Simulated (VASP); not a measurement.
# AgAu3 (Pm-3m) in VASP: single point with LDA

Aim: the single point of AgAu3 with LDA.

Everything below comes from runs of VASP 6.6.1. Logs are shortened: lines on timing, memory, paths and dates and some standing lists are left out, and cuts for length are marked.

## (1) The cell of the first run

The structure is cubic, space group Pm-3m (No. 221). The conventional cell has a = 4.122 Å, b = 4.122 Å, c = 4.122 Å, α = 90.00°, β = 90.00°, γ = 90.00°. Ag (site symmetry m-3m) has 12 Au at 2.91 Å within 3.8 Å. Au (site symmetry 4/mmm) has 4 Ag at 2.91 Å and 8 Au at 2.91 Å within 3.8 Å.

## (2) Single point, LDA

The input, INCAR:

```
ALGO     = Normal         # electronic algorithm
EDIFF    = 1E-6           # SCF threshold, eV
ENCUT    = 500            # plane-wave cutoff, eV
GGA_COMPAT= F            
ISIF     = 2              # what is computed and relaxed
ISMEAR   = 1              # smearing method
LASPH    = T              # aspherical terms in the spheres
LCHARG   = F              # write CHGCAR
LREAL    = F              # projectors in reciprocal space
LWAVE    = F              # write WAVECAR
NBANDS   = 30             # bands
NELM     = 120            # most SCF steps
PREC     = Accurate       # precision mode
SIGMA    = 0.05           # smearing width, eV
```

The input, KPOINTS:

```
k-points
0
Gamma
  6 6 6
```

The input, POSCAR:

```
AgAu3
1.0
    4.1216320000      0.0000000000      0.0000000000
    0.0000000000      4.1216320000      0.0000000000
    0.0000000000      0.0000000000      4.1216320000
Ag Au
1 3
Direct
    0.5000000000      0.5000000000      0.5000000000
    0.5000000000      0.0000000000      0.0000000000
    0.0000000000      0.5000000000      0.0000000000
    0.0000000000      0.0000000000      0.5000000000
```

Potentials or basis: VASP PAW LDA potentials, release 64 (Ag, Au).

Started as:

```bash
> cat potpaw_LDA.64/Ag/POTCAR potpaw_LDA.64/Au/POTCAR > POTCAR
> mpirun -np 1 vasp_std > vasp.out
```

OUTCAR:

```text
EDIFF = 1E-6
   ENCUT = 500
   ISIF = 2
   ISMEAR = 1
   LASPH = T
   LREAL = F
   NELM = 120
   PREC = Accurate

 ion  position               nearest neighbor table
   1  0.500  0.500  0.500-   2 2.91   3 2.91   4 2.91   2 2.91   3 2.91   2 2.91   4 2.91   2 2.91
                             3 2.91   4 2.91   3 2.91   4 2.91
   2  0.500  0.000  0.000-   1 2.91   3 2.91   4 2.91   1 2.91   4 2.91   1 2.91   3 2.91   1 2.91
                             3 2.91   4 2.91   4 2.91   3 2.91
   3  0.000  0.500  0.000-   1 2.91   2 2.91   4 2.91   1 2.91   4 2.91   2 2.91   4 2.91   4 2.91
                             1 2.91   2 2.91   1 2.91   2 2.91
   4  0.000  0.000  0.500-   1 2.91   2 2.91   3 2.91   2 2.91   3 2.91   1 2.91   3 2.91   3 2.91
                             1 2.91   2 2.91   2 2.91   1 2.91

  LATTYP: Found a simple cubic cell.
 ALAT       =     4.1216320000

  Lattice vectors:

 A1 = (   4.1216320000,   0.0000000000,   0.0000000000)
 A2 = (   0.0000000000,   4.1216320000,   0.0000000000)
 A3 = (   0.0000000000,   0.0000000000,   4.1216320000)

Analysis of symmetry for initial positions (statically):
=====================================================================
 Subroutine PRICEL returns:
 Original cell was already a primitive cell.

 Routine SETGRP: Setting up the symmetry group for a
 simple cubic supercell.

 Subroutine GETGRP returns: Found 48 space group operations
 (whereof 48 operations were pure point group operations)
 out of a pool of 48 trial point group operations.

The static configuration has the point symmetry O_h .

Analysis of symmetry for dynamics (positions and initial velocities):
=====================================================================
 Subroutine PRICEL returns:
 Original cell was already a primitive cell.

 Routine SETGRP: Setting up the symmetry group for a
 simple cubic supercell.

 Subroutine GETGRP returns: Found 48 space group operations
 (whereof 48 operations were pure point group operations)
 out of a pool of 48 trial point group operations.

The dynamic configuration has the point symmetry O_h .

 Subroutine INISYM returns: Found 48 space group operations
 (whereof 48 operations are pure point group operations),
 and found     1 'primitive' translations

----------------------------------------------------------------------------------------

                                     Primitive cell

  volume of cell :      70.0177

  direct lattice vectors                    reciprocal lattice vectors
     4.121632000  0.000000000  0.000000000     0.242622340  0.000000000  0.000000000
     0.000000000  4.121632000  0.000000000     0.000000000  0.242622340  0.000000000
     0.000000000  0.000000000  4.121632000     0.000000000  0.000000000  0.242622340

  length of vectors
     4.121632000  4.121632000  4.121632000     0.242622340  0.242622340  0.242622340

  position of ions in fractional coordinates (direct lattice)
     0.500000000  0.500000000  0.500000000
     0.500000000  0.000000000  0.000000000
     0.000000000  0.500000000  0.000000000
     0.000000000  0.000000000  0.500000000

  ion indices of the primitive-cell ions
   primitive index   ion index
                 1           1
                 2           2
                 3           3
                 4           4

----------------------------------------------------------------------------------------

 KPOINTS: k-points

Automatic generation of k-mesh.
 Grid dimensions read from file:
 generate k-points for:    6    6    6

 Generating k-lattice:

  Cartesian coordinates                     Fractional coordinates (reciprocal lattice)
     0.040437057  0.000000000  0.000000000     0.166666667  0.000000000  0.000000000
     0.000000000  0.040437057  0.000000000     0.000000000  0.166666667  0.000000000
     0.000000000  0.000000000  0.040437057     0.000000000  0.000000000  0.166666667

  Length of vectors
     0.040437057  0.040437057  0.040437057

  Shift w.r.t. Gamma in fractional coordinates (k-lattice)
     0.000000000  0.000000000  0.000000000

 Subroutine IBZKPT returns following result:
 ===========================================

 Found     20 irreducible k-points:

 Following reciprocal coordinates:
            Coordinates               Weight
  0.000000  0.000000  0.000000      1.000000
  0.166667  0.000000  0.000000      6.000000
  0.333333  0.000000  0.000000      6.000000
  0.500000  0.000000  0.000000      3.000000
  0.166667  0.166667  0.000000     12.000000
  0.333333  0.166667  0.000000     24.000000
[... 12 lines left out ...]
  0.500000  0.500000  0.333333      6.000000
  0.500000  0.500000  0.500000      1.000000
   k-points           NKPTS =     20   k-points in BZ     NKDIM =     20   number of bands    NBANDS=     30
   number of dos      NEDOS =    301   number of ions     NIONS =      4
   total plane-waves  NPLWV =  27000
   dimension x,y,z NGX =    30 NGY =   30 NGZ =   30
   dimension x,y,z NGXF=    60 NGYF=   60 NGZF=   60
   ions per type =               1   3
   NGX,Y,Z   is equivalent  to a cutoff of  12.10, 12.10, 12.10 a.u.
   NGXF,Y,Z  is equivalent  to a cutoff of  24.20, 24.20, 24.20 a.u.
 SYSTEM =  unknown system
   PREC   = accura    normal or accurate (medium, high low for compatibility)
   ISTART =      0    job   : 0-new  1-cont  2-samecut
   ICHARG =      2    charge: 1-file 2-atom 10-const
   ISPIN  =      1    spin polarized calculation?
   LNONCOLLINEAR =      F non collinear calculations
   LSORBIT =      F    spin-orbit coupling
   LASPH  =      T    aspherical Exc in radial PAW
   ENCUT  =  500.0 eV  36.75 Ry    6.06 a.u.   7.51  7.51  7.51*2*pi/ulx,y,z
   NELM   =    120;   NELMIN=  2; NELMDL= -5     # of ELM steps
   EDIFF  = 0.1E-05   stopping-criterion for ELM
   LREAL  =      F    real-space projection
   EDIFFG = 0.1E-04   stopping-criterion for IOM
   NSW    =      0    number of steps for IOM
   IBRION =     -1    ionic relax: 0-MD 1-quasi-New 2-CG
   NFREE  =      0    steps in history (QN), initial steepest desc. (CG)
   ISIF   =      2    stress and relaxation
   ISYM   =      2    0-nonsym 1-usesym 2-fastsym
   POTIM  = 0.5000    time-step for ionic-motion
   TEBEG  =    0.0;   TEEND  =   0.0 temperature during run
   PSTRESS=    0.0 pullay stress
   NELECT =      44.0000    total number of electrons
   NUPDOWN=      -1.0000    fix difference up-down
   EMIN   =  10.00;   EMAX   =-10.00  energy-range for DOS
   EFERMI =   0.00;   METHOD = LEGACY
   ISMEAR =     1;   SIGMA  =   0.05  broadening in eV -4-tet -1-fermi 0-gaus
   EFERMI_NEDOS =   21; number of points for ismear=-14 and -15
   IALGO  =     38    algorithm
   IMIX   =      4    mixing-type and parameters
     AMIX     =   0.40;   BMIX     =  1.00
     AMIX_MAG =   1.60;   BMIX_MAG =  1.00
  volume/ion in A,a.u.               =      17.50       118.13
  Fermi-wavevector in a.u.,A,eV,Ry     =   1.402243  2.649854 26.752925  1.966284
  Thomas-Fermi vector in A             =   2.525024
   LORBIT       =      0    0 simple, 1 ext, 2 COOP (PROOUT), +10 PAW based schemes
   GGA     = CA    functional components
   LHFCALC =     F    Hartree Fock is set to
   AEXX    =    0.0000 exact exchange contribution
   IVDW    =     0    specifies the selected vdW correction
   LEPSILON=     F    determine dielectric tensor
   LRPA    =     F    only Hartree local field effects (RPA)
 non-spin polarized calculation
 Methfessel and Paxton  Order N= 1 SIGMA  =   0.05
  energy-cutoff  :      500.00
  volume of cell :       70.02
 maximum number of plane-waves:      1800
   NGX = 15   NGY = 15   NGZ = 15

 number of electron      43.9999998 magnetization

 Free energy of the ion-electron system (eV)
  ---------------------------------------------------
  ext. energy  EPLUGINS =         0.00000000
  ---------------------------------------------------
  free energy    TOTEN  =       -17.13833746 eV

  energy without entropy =      -17.13694247  energy(sigma->0) =      -17.13787246

 E-fermi :   8.4879     XC(G=0): -12.7318

 val. band max:        8.4708325914   @ k =   0.5000   0.5000   0.0000
 cond. band min:       8.4934423687   @ k =   0.3333   0.3333   0.1667
 fundamental gap:      0.0226097773
 Fermi energy:         8.4878677599

 k-point     1 :       0.0000    0.0000    0.0000
  band No.  band energies     occupation
      1      -0.6305      2.00000
      2       1.8763      2.00000
      3       1.9162      2.00000
      4       1.9162      2.00000
      5       2.1439      2.00000
      6       2.1439      2.00000
[... 22 lines left out ...]
     29      18.4970      0.00000
     30      18.4970      0.00000

 k-point     2 :       0.1667    0.0000    0.0000
  band No.  band energies     occupation
      1      -0.3260      2.00000
      2       2.0067      2.00000
      3       2.0715      2.00000
      4       2.1131      2.00000
      5       2.2496      2.00000
      6       2.3072      2.00000
[... 22 lines left out ...]
     29      18.0088      0.00000
     30      18.0919      0.00000

 k-point     3 :       0.3333    0.0000    0.0000
  band No.  band energies     occupation
      1       0.5216      2.00000
      2       2.1712      2.00000
      3       2.5197      2.00000
      4       2.5475      2.00000
      5       2.5992      2.00000
      6       2.7936      2.00000
[... 22 lines left out ...]
     29      17.4172      0.00000
     30      18.0033      0.00000

 k-point     4 :       0.5000    0.0000    0.0000
  band No.  band energies     occupation
      1       1.3763      2.00000
      2       1.9723      2.00000
      3       2.8200      2.00000
      4       2.9243      2.00000
      5       2.9280      2.00000
      6       3.0503      2.00000
[... 484 lines left out ...]
     29      22.5625      0.00000
     30      22.5969      0.00000

 k-point    19 :       0.5000    0.5000    0.3333
  band No.  band energies     occupation
      1       1.7687      2.00000
      2       1.7687      2.00000
      3       1.7801      2.00000
      4       2.1471      2.00000
      5       3.8739      2.00000
      6       3.8787      2.00000
[... 22 lines left out ...]
     29      22.8759      0.00000
     30      22.8960      0.00000

 k-point    20 :       0.5000    0.5000    0.5000
  band No.  band energies     occupation
      1       1.6061      2.00000
      2       1.6061      2.00000
      3       1.6061      2.00000
      4       1.9775      2.00000
      5       3.9302      2.00000
      6       3.9302      2.00000
[... 22 lines left out ...]
     29      22.7636      0.00000
     30      22.8692      0.00000

------------------------ aborting loop because EDIFF is reached ----------------------------------------

  FORCE on cell =-STRESS in cart. coord.  units (eV):
  Direction    XX          YY          ZZ          XY          YZ          ZX
  --------------------------------------------------------------------------------------
  -------------------------------------------------------------------------------------
  Total       -4.1077691     -4.1077691     -4.1077691     -0.0000000      0.0000000     -0.0000000
  in kB      -93.9959132    -93.9959132    -93.9959132     -0.0000000      0.0000000     -0.0000000
  external PRESSURE =     -93.9959132 kB  Pullay stress =       0.0000000 kB

 VOLUME and BASIS-vectors are now :
 -----------------------------------------------------------------------------
  energy-cutoff  :      500.00
  volume of cell :       70.02
      direct lattice vectors                 reciprocal lattice vectors
     4.121632000  0.000000000  0.000000000     0.242622340  0.000000000  0.000000000
     0.000000000  4.121632000  0.000000000     0.000000000  0.242622340  0.000000000
     0.000000000  0.000000000  4.121632000     0.000000000  0.000000000  0.242622340

 POSITION                                       TOTAL-FORCE (eV/Angst)
 -----------------------------------------------------------------------------------
      2.06082      2.06082      2.06082         0.000000      0.000000      0.000000
      2.06082      0.00000      0.00000         0.000000      0.000000      0.000000
      0.00000      2.06082      0.00000         0.000000      0.000000      0.000000
      0.00000      0.00000      2.06082         0.000000      0.000000      0.000000
 -----------------------------------------------------------------------------------
    total drift:                                0.000000     -0.000000      0.000000

  FREE ENERGIE OF THE ION-ELECTRON SYSTEM (eV)
  ---------------------------------------------------
  free  energy   TOTEN  =       -17.1383374595 eV

  energy  without entropy=      -17.1369424742  energy(sigma->0) =      -17.13787246
```

Run time: 38 s. Hardware: 1 thread of Intel Xeon 8481C, shared host; peak memory 0.17 GiB.

Results:

* Free energy: -17.1383 eV
* Pressure: -9.4 GPa
* Band gap on the k mesh: zero (bands 22 and 23 overlap by 1.89 eV)

Caveat: the cell stands under tension; spin-orbit coupling is left out, which moves the levels of the heavy elements.

The gap in the log of VASP goes by the Fermi energy; the results here count the filled bands.